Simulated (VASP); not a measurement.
# HCl (P1) in VASP: a series of runs

Runs on HCl. Level: PBEsol. Tasks: single point.

Everything below comes from runs of VASP 6.6.1. Logs are shortened: lines on timing, memory, paths and dates and some standing lists are left out, and cuts for length are marked.

### 1 The cell of the first run

The typed cell holds 16 atoms: a = 7.971 Å, b = 7.971 Å, c = 7.971 Å, α = 60.00°, β = 60.00°, γ = 60.00°.

### 2 Single point, PBEsol

File INCAR:

```
  PREC = Accurate
  ENCUT = 520
  EDIFF = 1E-6
  ISMEAR = -1
  SIGMA = 0.16
  LREAL = Auto
  LASPH = T
  NELM = 60
  ALGO = Normal
  ISIF = 2
  LWAVE = F
  LCHARG = F
  GGA = PS
  NBANDS = 46
```

File KPOINTS:

```
regular mesh
0
Gamma
  3 3 3
```

File POSCAR:

```
HCl
1.0
    0.0000000000      5.6362490000      5.6362490000
    5.6362490000      0.0000000000      5.6362490000
    5.6362490000      5.6362490000      0.0000000000
H Cl
8 8
Direct
   -0.3118652139      0.2480106894     -0.0476469368
   -0.0350144218     -0.8074075507      1.0588336321
    0.3279397344      0.0309159514     -0.1181725648
    0.1332712590      0.8719185401      0.2837081896
    0.9365182411     -0.3339011460     -0.2332313565
    0.5141628768     -0.2920825535      0.5453006068
    0.3260413087      0.4064493957     -0.0621246506
    0.7748415657      0.5047505886      0.2397871350
    0.2412420033      0.3375826724      0.1524063256
    0.2414194263      0.2157463235      0.7716656947
    0.2789088985      0.7281083572      0.2120204413
    0.3622976912      0.7113418871      0.7292616064
    0.8687426691      0.1613395718      0.2599157702
    0.7817788036      0.3172145163      0.7563718352
    0.6861921821      0.6821291962      0.2638013331
    0.7517056113      0.7544911518      0.7580573534
```

Potentials or basis: VASP PAW PBE potentials, release 64 (H, Cl).

Started as:

```console
cat potpaw_PBE.64/H/POTCAR potpaw_PBE.64/Cl/POTCAR > POTCAR
mpirun -np 1 vasp_std > vasp.out
```

OUTCAR:

```text
PREC = Accurate
   ENCUT = 520
   EDIFF = 1E-6
   ISMEAR = -1
   LREAL = Auto
   LASPH = T
   NELM = 60
   ISIF = 2
   GGA = PS

 ion  position               nearest neighbor table
   1  0.688  0.248  0.952-  14 1.30
   2  0.965  0.193  0.059-  13 1.33
   3  0.328  0.031  0.882-  10 1.31
   4  0.133  0.872  0.284-  11 1.28
   5  0.937  0.666  0.767-  16 1.30
   6  0.514  0.708  0.545-  12 1.36
[... 8 lines left out ...]
  15  0.686  0.682  0.264-   8 1.29
  16  0.752  0.754  0.758-   5 1.30

  LATTYP: Found a face centered cubic cell.
 ALAT       =    11.2724980000

  Lattice vectors:

 A1 = (   0.0000000000,   5.6362490000,   5.6362490000)
 A2 = (   5.6362490000,   0.0000000000,   5.6362490000)
 A3 = (   5.6362490000,   5.6362490000,   0.0000000000)

Analysis of symmetry for initial positions (statically):
=====================================================================
 Subroutine PRICEL returns:
 Original cell was already a primitive cell.

 Routine SETGRP: Setting up the symmetry group for a
 face centered cubic supercell.

 Subroutine GETGRP returns: Found  1 space group operations
 (whereof  1 operations were pure point group operations)
 out of a pool of 48 trial point group operations.

The static configuration has the point symmetry C_1 .

Analysis of symmetry for dynamics (positions and initial velocities):
=====================================================================
 Subroutine PRICEL returns:
 Original cell was already a primitive cell.

 Routine SETGRP: Setting up the symmetry group for a
 face centered cubic supercell.

 Subroutine GETGRP returns: Found  1 space group operations
 (whereof  1 operations were pure point group operations)
 out of a pool of 48 trial point group operations.

The dynamic configuration has the point symmetry C_1 .

 Subroutine INISYM returns: Found  1 space group operations
 (whereof  1 operations are pure point group operations),
 and found     1 'primitive' translations

----------------------------------------------------------------------------------------

                                     Primitive cell

  volume of cell :     358.0969

  direct lattice vectors                    reciprocal lattice vectors
     0.000000000  5.636249000  5.636249000    -0.088711482  0.088711482  0.088711482
     5.636249000  0.000000000  5.636249000     0.088711482 -0.088711482  0.088711482
     5.636249000  5.636249000  0.000000000     0.088711482  0.088711482 -0.088711482

  length of vectors
     7.970859777  7.970859777  7.970859777     0.153652794  0.153652794  0.153652794

  position of ions in fractional coordinates (direct lattice)
     0.688134786  0.248010689  0.952353063
     0.964985578  0.192592449  0.058833632
     0.327939734  0.030915951  0.881827435
     0.133271259  0.871918540  0.283708190
     0.936518241  0.666098854  0.766768644
     0.514162877  0.707917446  0.545300607
[... 8 lines left out ...]
     0.686192182  0.682129196  0.263801333
     0.751705611  0.754491152  0.758057353

  ion indices of the primitive-cell ions
   primitive index   ion index
                 1           1
                 2           2
                 3           3
                 4           4
                 5           5
                 6           6
[... 8 lines left out ...]
                15          15
                16          16

----------------------------------------------------------------------------------------

 KPOINTS: regular mesh

Automatic generation of k-mesh.
 Grid dimensions read from file:
 generate k-points for:    3    3    3

 Generating k-lattice:

  Cartesian coordinates                     Fractional coordinates (reciprocal lattice)
    -0.029570494  0.029570494  0.029570494     0.333333333  0.000000000  0.000000000
     0.029570494 -0.029570494  0.029570494     0.000000000  0.333333333  0.000000000
     0.029570494  0.029570494 -0.029570494     0.000000000  0.000000000  0.333333333

  Length of vectors
     0.051217598  0.051217598  0.051217598

  Shift w.r.t. Gamma in fractional coordinates (k-lattice)
     0.000000000  0.000000000  0.000000000

 Subroutine IBZKPT returns following result:
 ===========================================

 Found     14 irreducible k-points:

 Following reciprocal coordinates:
            Coordinates               Weight
  0.000000  0.000000  0.000000      1.000000
  0.333333  0.000000  0.000000      2.000000
  0.000000  0.333333  0.000000      2.000000
  0.000000  0.000000  0.333333      2.000000
  0.333333  0.333333  0.333333      2.000000
  0.333333  0.333333  0.000000      2.000000
  0.000000  0.333333  0.333333      2.000000
  0.333333  0.000000  0.333333      2.000000
 -0.333333  0.333333  0.000000      2.000000
  0.000000 -0.333333  0.333333      2.000000
  0.333333  0.000000 -0.333333      2.000000
  0.333333  0.333333 -0.333333      2.000000
 -0.333333  0.333333 -0.333333      2.000000
  0.333333 -0.333333 -0.333333      2.000000
   k-points           NKPTS =     14   k-points in BZ     NKDIM =     14   number of bands    NBANDS=     46
   number of dos      NEDOS =    301   number of ions     NIONS =     16
   total plane-waves  NPLWV = 216000
   dimension x,y,z NGX =    60 NGY =   60 NGZ =   60
   dimension x,y,z NGXF=   120 NGYF=  120 NGZF=  120
   ions per type =               8   8
   NGX,Y,Z   is equivalent  to a cutoff of  12.51, 12.51, 12.51 a.u.
   NGXF,Y,Z  is equivalent  to a cutoff of  25.03, 25.03, 25.03 a.u.
 SYSTEM =  unknown system
   PREC   = accura    normal or accurate (medium, high low for compatibility)
   ISTART =      0    job   : 0-new  1-cont  2-samecut
   ICHARG =      2    charge: 1-file 2-atom 10-const
   ISPIN  =      1    spin polarized calculation?
   LNONCOLLINEAR =      F non collinear calculations
   LSORBIT =      F    spin-orbit coupling
   LASPH  =      T    aspherical Exc in radial PAW
   ENCUT  =  520.0 eV  38.22 Ry    6.18 a.u.  14.82 14.82 14.82*2*pi/ulx,y,z
   NELM   =     60;   NELMIN=  2; NELMDL= -5     # of ELM steps
   EDIFF  = 0.1E-05   stopping-criterion for ELM
   LREAL  =      T    real-space projection
   EDIFFG = 0.1E-04   stopping-criterion for IOM
   NSW    =      0    number of steps for IOM
   IBRION =     -1    ionic relax: 0-MD 1-quasi-New 2-CG
   NFREE  =      0    steps in history (QN), initial steepest desc. (CG)
   ISIF   =      2    stress and relaxation
   ISYM   =      2    0-nonsym 1-usesym 2-fastsym
   POTIM  = 0.5000    time-step for ionic-motion
   TEBEG  =    0.0;   TEEND  =   0.0 temperature during run
   PSTRESS=    0.0 pullay stress
   NELECT =      64.0000    total number of electrons
   NUPDOWN=      -1.0000    fix difference up-down
   EMIN   =  10.00;   EMAX   =-10.00  energy-range for DOS
   EFERMI =   0.00;   METHOD = LEGACY
   ISMEAR =    -1;   SIGMA  =   0.16  broadening in eV -4-tet -1-fermi 0-gaus
   EFERMI_NEDOS =   21; number of points for ismear=-14 and -15
   IALGO  =     38    algorithm
   IMIX   =      4    mixing-type and parameters
     AMIX     =   0.40;   BMIX     =  1.00
     AMIX_MAG =   1.60;   BMIX_MAG =  1.00
  volume/ion in A,a.u.               =      22.38       151.03
  Fermi-wavevector in a.u.,A,eV,Ry     =   0.922149  1.742610 11.569845  0.850360
  Thomas-Fermi vector in A             =   2.047644
   LORBIT       =      0    0 simple, 1 ext, 2 COOP (PROOUT), +10 PAW based schemes
   GGA     = PS    functional components
   LHFCALC =     F    Hartree Fock is set to
   AEXX    =    0.0000 exact exchange contribution
   IVDW    =     0    specifies the selected vdW correction
   LEPSILON=     F    determine dielectric tensor
   LRPA    =     F    only Hartree local field effects (RPA)
 non-spin polarized calculation
  energy-cutoff  :      520.00
  volume of cell :      358.10
 maximum number of plane-waves:      9657
   NGX = 29   NGY = 29   NGZ = 29

 number of electron      64.0000002 magnetization

 Free energy of the ion-electron system (eV)
  ---------------------------------------------------
  ext. energy  EPLUGINS =         0.00000000
  ---------------------------------------------------
  free energy    TOTEN  =       -49.34063240 eV

  energy without entropy =      -49.34063166  energy(sigma->0) =      -49.34063203

 E-fermi :  -0.0079     XC(G=0):  -6.6585

 val. band max:       -2.7120154485   @ k =   0.3333   0.0000   0.0000
 cond. band min:       2.1677544557   @ k =   0.0000   0.0000   0.0000
 fundamental gap:      4.8797699042
 Fermi energy:        -0.0078646376

 k-point     1 :       0.0000    0.0000    0.0000
  band No.  band energies     occupation
      1     -17.3413      2.00000
      2     -17.0379      2.00000
      3     -16.8951      2.00000
      4     -16.6804      2.00000
      5     -16.5860      2.00000
      6     -16.5222      2.00000
[... 36 lines left out ...]
     43       5.8814      0.00000
     44       5.9930      0.00000

 k-point     2 :       0.3333    0.0000    0.0000
  band No.  band energies     occupation
      1     -17.3046      2.00000
      2     -17.0808      2.00000
      3     -16.8850      2.00000
      4     -16.6966      2.00000
      5     -16.5817      2.00000
      6     -16.5179      2.00000
[... 36 lines left out ...]
     43       6.0175      0.00000
     44       6.1824      0.00000

 k-point     3 :       0.0000    0.3333    0.0000
  band No.  band energies     occupation
      1     -17.3046      2.00000
      2     -17.0825      2.00000
      3     -16.8902      2.00000
      4     -16.6950      2.00000
      5     -16.5751      2.00000
      6     -16.5168      2.00000
[... 506 lines left out ...]
     43       6.0594      0.00000
     44       6.1992      0.00000

 k-point    14 :       0.3333   -0.3333   -0.3333
  band No.  band energies     occupation
      1     -17.2936      2.00000
      2     -17.0732      2.00000
      3     -16.8914      2.00000
      4     -16.7261      2.00000
      5     -16.5758      2.00000
      6     -16.5198      2.00000
[... 36 lines left out ...]
     43       6.0666      0.00000
     44       6.2532      0.00000
 [bands above 44 left out]

------------------------ aborting loop because EDIFF is reached ----------------------------------------

  FORCE on cell =-STRESS in cart. coord.  units (eV):
  Direction    XX          YY          ZZ          XY          YZ          ZX
  --------------------------------------------------------------------------------------
  -------------------------------------------------------------------------------------
  Total        0.5024265      0.8713736     -0.2467054     -1.7751281      1.7083642      1.9172257
  in kB        2.2479290      3.8986521     -1.1037958     -7.9421809      7.6434695      8.5779461
  external PRESSURE =       1.6809284 kB  Pullay stress =       0.0000000 kB

 VOLUME and BASIS-vectors are now :
 -----------------------------------------------------------------------------
  energy-cutoff  :      520.00
  volume of cell :      358.10
      direct lattice vectors                 reciprocal lattice vectors
     0.000000000  5.636249000  5.636249000    -0.088711482  0.088711482  0.088711482
     5.636249000  0.000000000  5.636249000     0.088711482 -0.088711482  0.088711482
     5.636249000  5.636249000  0.000000000     0.088711482  0.088711482 -0.088711482

 POSITION                                       TOTAL-FORCE (eV/Angst)
 -----------------------------------------------------------------------------------
      6.76555      9.24620      5.27635        -0.053525     -0.154578      0.057052
      1.41710      5.77050      6.52440         0.300553      0.260839     -0.023674
      5.14445      6.81855      2.02260         0.067603     -0.021054     -0.015377
      6.51340      2.35020      5.66550         0.573923     -0.220306     -0.024665
      8.07600      9.60015      9.03275         0.139809     -0.184534     -0.004182
      7.06345      5.97140      6.88795         0.519244      0.139375     -0.776563
[... 8 lines left out ...]
      5.33150      5.35440      7.71220         0.238465     -0.067992      0.632559
      8.52510      8.50940      8.48930        -0.092148      0.224693      0.241106
 -----------------------------------------------------------------------------------
    total drift:                               -0.001132      0.002070     -0.000487

  FREE ENERGIE OF THE ION-ELECTRON SYSTEM (eV)
  ---------------------------------------------------
  free  energy   TOTEN  =       -49.3406324001 eV

  energy  without entropy=      -49.3406316585  energy(sigma->0) =      -49.34063203
```

Run time: 9.5 min. Hardware: 1 thread of AMD EPYC 7R43 (Zen 3), shared host; peak memory 0.48 GiB.

Results:

- Free energy: -49.3406 eV
- Pressure: 0.2 GPa
- Largest force: 1.872 eV/Å
- Band gap on the k mesh: 4.88 eV (least direct gap 4.93 eV)

Forces in eV/Å, atoms in the order of the input:
```
H   -0.054 -0.155  0.057
H    0.301  0.261 -0.024
H    0.068 -0.021 -0.015
H    0.574 -0.220 -0.025
H    0.140 -0.185 -0.004
H    0.519  0.139 -0.777
H    1.251  0.944 -1.023
H   -0.264  0.251 -0.307
Cl  -1.231 -0.734  1.030
Cl  -0.111  0.158 -0.033
Cl  -0.571  0.057 -0.035
Cl  -0.385 -0.459  0.544
Cl  -0.172 -0.449  0.068
Cl  -0.211  0.255 -0.330
Cl   0.238 -0.068  0.633
Cl  -0.092  0.225  0.241
```

Caveat: the atoms stand as in a frame of molecular dynamics; this functional lacks dispersion, which holds the molecules together, so the pressure and a relaxed volume are unreliable; the PAW data sets were made with another functional, which shifts forces and pressure a little; an odd mesh through Γ misses points on the zone boundary, where band edges can lie.

### 3 Single point, PBEsol

File INCAR:

```
  PREC = Accurate
  ENCUT = 520
  EDIFF = 1E-6
  ISMEAR = -1
  SIGMA = 0.16
  LREAL = Auto
  LASPH = True
  NELM = 100
  ALGO = Normal
  ISIF = 2
  LWAVE = False
  LCHARG = False
  GGA = PS
  NBANDS = 46
```

KPOINTS is that of step 2.

File POSCAR:

```
HCl
1.0
    0.0000000000      5.6362490000      5.6362490000
    5.6362490000      0.0000000000      5.6362490000
    5.6362490000      5.6362490000      0.0000000000
H Cl
8 8
Direct
   -0.2663917084      0.3238057793     -0.1320292982
   -0.0289820411     -0.7742471988      1.2498826791
    0.1956088171      0.0118518540     -0.0210778481
    0.0815169805      0.6891196610      0.3826214917
    0.8321491829     -0.1141716769     -0.2737813748
    0.0307917553     -0.1307873375      0.8439566811
    0.2145842031      0.3984121354      0.0501486006
    0.7938967920      0.8139278446      0.2274917237
    0.2839388395      0.2458816138      0.2243602084
    0.2148592087      0.2361677066      0.7504459083
    0.2949834189      0.7433844743      0.2086139204
    0.2951253573      0.7857353357      0.6981593610
    0.7538879138      0.2621601707      0.2477356838
    0.7437481914      0.2587980056      0.7637437594
    0.7399247265      0.6991529295      0.2240674605
    0.7539943675      0.7662542943      0.7672656052
```

Potentials or basis: VASP PAW PBE potentials, release 64 (H, Cl).

Started as:

```console
cat potpaw_PBE.64/H/POTCAR potpaw_PBE.64/Cl/POTCAR > POTCAR
mpirun -np 1 vasp_std > vasp.out
```

Wall time 3.8 min (1 thread of AMD EPYC 9R45 (Zen 5), shared host); peak memory 0.49 GiB.

It converged, with:

```
Free energy            : -43.7516 eV
Pressure               : -2.8 GPa
Largest force          : 7.297 eV/Å
Band gap on the k mesh : 2.27 eV
```

Forces on the atoms (eV/Å):
```
H    5.951  3.548  1.959
H    0.416 -2.650 -2.087
H   -0.163 -1.573  2.349
H   -1.469  0.608  3.529
H    0.985  0.373  2.412
H   -2.739  1.445  2.360
H    0.103  2.731 -0.726
H    1.937  0.789  2.482
Cl  -0.139 -3.104  0.524
Cl   0.248  2.298 -2.513
Cl   1.715 -1.234 -3.341
Cl   2.820 -1.500 -2.579
Cl  -0.521  2.943  2.209
Cl  -6.127 -3.405 -2.030
Cl  -1.734 -0.646 -2.206
Cl  -1.283 -0.623 -2.340
```

Stress tensor (GPa, compression positive):
```
 0.91  3.13  4.95
 3.13 -4.86  0.87
 4.95  0.87 -4.43
```

Levels at points of the mesh, in eV from the valence-band top:
```
           k point  band 30  band 31  band 32  band 33  band 34  band 35
(0.00, 0.00, 0.00)    -0.77    -0.09     0.00     2.27     2.55     3.48
```

Caveat: the PAW data sets were made with another functional, which shifts forces and pressure a little; an odd mesh through Γ misses points on the zone boundary, where band edges can lie.
